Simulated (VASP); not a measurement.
# CoBi (rocksalt type) (R-3m) in VASP: electric field gradients with PBE

Aim: the electric field gradients of CoBi (rocksalt type) with PBE.

Everything below comes from runs of VASP 6.6.1. Logs are shortened: lines on timing, memory, paths and dates and some standing lists are left out, and cuts for length are marked.

### 1 The cell of the first run

Symmetry: R-3m, No. 166, trigonal system. The conventional cell has a = 3.857 Å, b = 3.857 Å, c = 9.167 Å, α = 90.00°, β = 90.00°, γ = 120.00°. Co (site symmetry -3m) has 6 Bi at 2.70 Å within 3.6 Å. Bi (site symmetry -3m) has 6 Co at 2.70 Å within 3.6 Å.

### 2 Electric field gradients, PBE, collinear spin, ferromagnetic start (equal xy, yz and zx shear strains of -2 %)

Input file INCAR:

```
PREC = Accurate ; ENCUT = 520
EDIFF = 1E-8 ; ISMEAR = -1
SIGMA = 0.05 ; LREAL = False
LASPH = True ; NELM = 200
ALGO = Normal ; ISIF = 2
LWAVE = False ; LCHARG = False
ISPIN = 2 ; MAGMOM = 2 0
LORBIT = 11 ; LMAXMIX = 4
GGA = PE ; LEFG = True
NBANDS = 23 ; GGA_COMPAT = False
```

Input file KPOINTS:

```
Automatic mesh
0
Gamma
  13 13 13
```

Input file POSCAR:

```
CoBi
1.0
   -0.0540066779      2.6733305565      2.6733305565
    2.6733305565     -0.0540066779      2.6733305565
    2.6733305565      2.6733305565     -0.0540066779
Co Bi
1 1
Direct
    0.0000000000      0.0000000000      0.0000000000
    0.5000000000      0.5000000000      0.5000000000
```

Potentials or basis: VASP PAW PBE potentials, release 64 (Co, Bi_d).

Started as:

```console
> cat potpaw_PBE.64/Co/POTCAR potpaw_PBE.64/Bi_d/POTCAR > POTCAR
> mpirun -np 1 vasp_std > vasp.out
```

OUTCAR:

```text
PREC = Accurate
   ENCUT = 520
   EDIFF = 1E-8
   ISMEAR = -1
   LREAL = False
   LASPH = True
   NELM = 200
   ISIF = 2
   ISPIN = 2
   LORBIT = 11
   GGA = PE

 ion  position               nearest neighbor table
   1  0.000  0.000  0.000-   2 2.70   2 2.70   2 2.70   2 2.70   2 2.70   2 2.70
   2  0.500  0.500  0.500-   1 2.70   1 2.70   1 2.70   1 2.70   1 2.70   1 2.70

  LATTYP: Found a trigonal (rhomboedric) cell.
 ALAT       =     3.7810460523
 COS(alpha) =     0.4797000918

  Lattice vectors:

 A1 = (  -0.0540066779,   2.6733305565,   2.6733305565)
 A2 = (   2.6733305565,  -0.0540066779,   2.6733305565)
 A3 = (   2.6733305565,   2.6733305565,  -0.0540066779)

Analysis of symmetry for initial positions (statically):
=====================================================================
 Subroutine PRICEL returns:
 Original cell was already a primitive cell.

 Routine SETGRP: Setting up the symmetry group for a
 trigonal (rhombohedral) supercell.

 Subroutine GETGRP returns: Found 12 space group operations
 (whereof 12 operations were pure point group operations)
 out of a pool of 12 trial point group operations.

The static configuration has the point symmetry D_3d.

Analysis of symmetry for dynamics (positions and initial velocities):
=====================================================================
 Subroutine PRICEL returns:
 Original cell was already a primitive cell.

 Routine SETGRP: Setting up the symmetry group for a
 trigonal (rhombohedral) supercell.

 Subroutine GETGRP returns: Found 12 space group operations
 (whereof 12 operations were pure point group operations)
 out of a pool of 12 trial point group operations.

The dynamic configuration has the point symmetry D_3d.

Analysis of structural, dynamic, and magnetic symmetry:
=====================================================================
 Subroutine PRICEL returns:
 Original cell was already a primitive cell.

 Routine SETGRP: Setting up the symmetry group for a
 trigonal (rhombohedral) supercell.

 Subroutine GETGRP returns: Found 12 space group operations
 (whereof 12 operations were pure point group operations)
 out of a pool of 12 trial point group operations.

The overall configuration has the point symmetry D_3d.

 Subroutine INISYM returns: Found 12 space group operations
 (whereof 12 operations are pure point group operations),
 and found     1 'primitive' translations

----------------------------------------------------------------------------------------

                                     Primitive cell

  volume of cell :      39.3687

  direct lattice vectors                    reciprocal lattice vectors
    -0.054006678  2.673330556  2.673330556    -0.181458293  0.185199701  0.185199701
     2.673330556 -0.054006678  2.673330556     0.185199701 -0.181458293  0.185199701
     2.673330556  2.673330556 -0.054006678     0.185199701  0.185199701 -0.181458293

  length of vectors
     3.781046052  3.781046052  3.781046052     0.318629833  0.318629833  0.318629833

  position of ions in fractional coordinates (direct lattice)
     0.000000000  0.000000000  0.000000000
     0.500000000  0.500000000  0.500000000

  ion indices of the primitive-cell ions
   primitive index   ion index
                 1           1
                 2           2

----------------------------------------------------------------------------------------

 KPOINTS: Automatic mesh

Automatic generation of k-mesh.
 Grid dimensions read from file:
 generate k-points for:   13   13   13

 Generating k-lattice:

  Cartesian coordinates                     Fractional coordinates (reciprocal lattice)
    -0.013958330  0.014246131  0.014246131     0.076923077  0.000000000 -0.000000000
[... 52 lines left out ...]
   ICHARG =      2    charge: 1-file 2-atom 10-const
   ISPIN  =      2    spin polarized calculation?
   LNONCOLLINEAR =      F non collinear calculations
   LSORBIT =      F    spin-orbit coupling
   LASPH  =      T    aspherical Exc in radial PAW
   ENCUT  =  520.0 eV  38.22 Ry    6.18 a.u.   7.03  7.03  7.03*2*pi/ulx,y,z
   NELM   =    200;   NELMIN=  2; NELMDL= -5     # of ELM steps
   EDIFF  = 0.1E-07   stopping-criterion for ELM
   LREAL  =      F    real-space projection
   EDIFFG = 0.1E-06   stopping-criterion for IOM
   NSW    =      0    number of steps for IOM
   IBRION =     -1    ionic relax: 0-MD 1-quasi-New 2-CG
   NFREE  =      0    steps in history (QN), initial steepest desc. (CG)
   ISIF   =      2    stress and relaxation
   ISYM   =      2    0-nonsym 1-usesym 2-fastsym
   POTIM  = 0.5000    time-step for ionic-motion
   TEBEG  =    0.0;   TEEND  =   0.0 temperature during run
   PSTRESS=    0.0 pullay stress
   NELECT =      24.0000    total number of electrons
   NUPDOWN=      -1.0000    fix difference up-down
   EMIN   =  10.00;   EMAX   =-10.00  energy-range for DOS
   EFERMI =   0.00;   METHOD = LEGACY
   ISMEAR =    -1;   SIGMA  =   0.05  broadening in eV -4-tet -1-fermi 0-gaus
   EFERMI_NEDOS =   21; number of points for ismear=-14 and -15
   IALGO  =     38    algorithm
   IMIX   =      4    mixing-type and parameters
     AMIX     =   0.40;   BMIX     =  1.00
     AMIX_MAG =   1.60;   BMIX_MAG =  1.00
  volume/ion in A,a.u.               =      19.68       132.84
  Fermi-wavevector in a.u.,A,eV,Ry     =   1.388124  2.623173 26.216895  1.926887
  Thomas-Fermi vector in A             =   2.512280
   LORBIT       =     11    0 simple, 1 ext, 2 COOP (PROOUT), +10 PAW based schemes
   GGA     = PE    functional components
   LHFCALC =     F    Hartree Fock is set to
   AEXX    =    0.0000 exact exchange contribution
   IVDW    =     0    specifies the selected vdW correction
   LEPSILON=     F    determine dielectric tensor
   LRPA    =     F    only Hartree local field effects (RPA)
 spin polarized calculation
  energy-cutoff  :      520.00
  volume of cell :       39.37
 maximum number of plane-waves:      1077
   NGX = 15   NGY = 15   NGZ = 15

 number of electron      23.9999998 magnetization       0.5426333

 Free energy of the ion-electron system (eV)
  ---------------------------------------------------
  ext. energy  EPLUGINS =         0.00000000
  ---------------------------------------------------
  free energy    TOTEN  =        -9.84639347 eV

  energy without entropy =       -9.82973100  energy(sigma->0) =       -9.83806224

 E-fermi :   8.9605     XC(G=0): -11.4398

 val. band max:        8.9591070326   @ k =   0.2308   0.2308   0.1538
 cond. band min:       8.9627689256   @ k =  -0.2308   0.2308   0.0769
 fundamental gap:      0.0036618930
 Fermi energy:         8.9604709288

 spin component 1

 k-point     1 :       0.0000    0.0000    0.0000
  band No.  band energies     occupation
      1     -13.6606      1.00000
      2     -13.6606      1.00000
      3     -13.6255      1.00000
      4     -13.6248      1.00000
      5     -13.6248      1.00000
      6      -4.0879      1.00000
[... 613 lines left out ...]
     22      25.2679      0.00000
     23      26.5859      0.00000

 [... further k-points ...]

 spin component 2

 k-point     1 :       0.0000    0.0000    0.0000
  band No.  band energies     occupation
      1     -13.6641      1.00000
      2     -13.6641      1.00000
      3     -13.6300      1.00000
      4     -13.6297      1.00000
      5     -13.6297      1.00000
      6      -4.1097      1.00000
[... 613 lines left out ...]
     22      25.2844      0.00000
     23      26.6091      0.00000

 [... further k-points ...]
[... 5 lines left out ...]
  --------------------------------------------------------------------------------------
  -------------------------------------------------------------------------------------
  Total       -0.0099638     -0.0099638     -0.0099638      0.0497690      0.0497690      0.0497690
  in kB       -0.4054954     -0.4054954     -0.4054954      2.0254352      2.0254352      2.0254352
  external PRESSURE =      -0.4054954 kB  Pullay stress =       0.0000000 kB

 VOLUME and BASIS-vectors are now :
 -----------------------------------------------------------------------------
  energy-cutoff  :      520.00
  volume of cell :       39.37
      direct lattice vectors                 reciprocal lattice vectors
    -0.054006678  2.673330556  2.673330556    -0.181458293  0.185199701  0.185199701
     2.673330556 -0.054006678  2.673330556     0.185199701 -0.181458293  0.185199701
     2.673330556  2.673330556 -0.054006678     0.185199701  0.185199701 -0.181458293

 POSITION                                       TOTAL-FORCE (eV/Angst)
 -----------------------------------------------------------------------------------
      0.00000      0.00000      0.00000        -0.000000     -0.000000      0.000000
      2.64633      2.64633      2.64633         0.000000      0.000000     -0.000000
 -----------------------------------------------------------------------------------
    total drift:                                0.000000      0.000000      0.000000

  FREE ENERGIE OF THE ION-ELECTRON SYSTEM (eV)
  ---------------------------------------------------
  free  energy   TOTEN  =        -9.8463934699 eV

  energy  without entropy=       -9.8297310035  energy(sigma->0) =       -9.83806224

 Electric field gradients (V/A^2)
---------------------------------------------------------------------
 ion       V_xx      V_yy      V_zz      V_xy      V_xz      V_yz
---------------------------------------------------------------------
   1       0.000     0.000     0.000     0.573     0.573     0.573
   2      -0.000    -0.000    -0.000    16.897    16.897    16.897
---------------------------------------------------------------------

 Electric field gradients after diagonalization (V/A^2)
 (convention: |V_zz| > |V_xx| > |V_yy|)
----------------------------------------------------------------------
 ion       V_xx      V_yy      V_zz     asymmetry (V_yy - V_xx)/ V_zz
----------------------------------------------------------------------
   1      -0.573    -0.573     1.145       0.000
   2     -16.897   -16.897    33.794       0.000
----------------------------------------------------------------------

           NMR quadrupolar parameters

 Cq : quadrupolar parameter    Cq=e*Q*V_zz/h
 eta: asymmetry parameters     (V_yy - V_xx)/ V_zz
 Q  : nuclear electric quadrupole moment in mb (millibarn)
----------------------------------------------------------------------
 ion       Cq(MHz)       eta       Q (mb)
----------------------------------------------------------------------
   1       0.003       0.000       1.000
   2       0.082       0.000       1.000
----------------------------------------------------------------------

 total charge

# of ion       s       p       d       tot
------------------------------------------
    1        0.397   0.282   7.486   8.164
    2        1.459   1.487   9.948  12.894
--------------------------------------------------
tot          1.856   1.768  17.433  21.058

 magnetization (x)

# of ion       s       p       d       tot
------------------------------------------
    1        0.024   0.002   0.564   0.589
    2        0.010  -0.048   0.006  -0.032
--------------------------------------------------
tot          0.034  -0.046   0.569   0.558
```

Run time: 8.7 min. Hardware: 1 thread of Intel Xeon Platinum 8259CL at 2.50GHz (Skylake/Cascade Lake), shared host; peak memory 0.42 GiB.

Results:

```yaml
Free_energy: -9.8464 eV
Pressure: 0.0 GPa
Net_moment: 0.54 μB per cell
Site_moments: Co +0.59; Bi -0.03 μB
Largest_electric_field_gradient_by_atom: Co +1.1; Bi +33.8 V/Å²
Valence_electrons_inside_the_program's_atomic_spheres: Co 8.16; Bi 12.89
```

Electric field gradients, principal values (V/Å²):
| atom | least | middle | greatest (by size) |
| --- | --- | --- | --- |
| 1 Co | -0.573 | -0.573 | 1.145 |
| 2 Bi | -16.897 | -16.897 | 33.794 |

Caveat: the cell differs from its parent crystal (equal xy, yz and zx shear strains of -2 %); without QUAD_EFG the Cq values of the log hold for a quadrupole moment of 1 mb, not for the nuclei; spin-orbit coupling is left out, which moves the levels of the heavy elements.
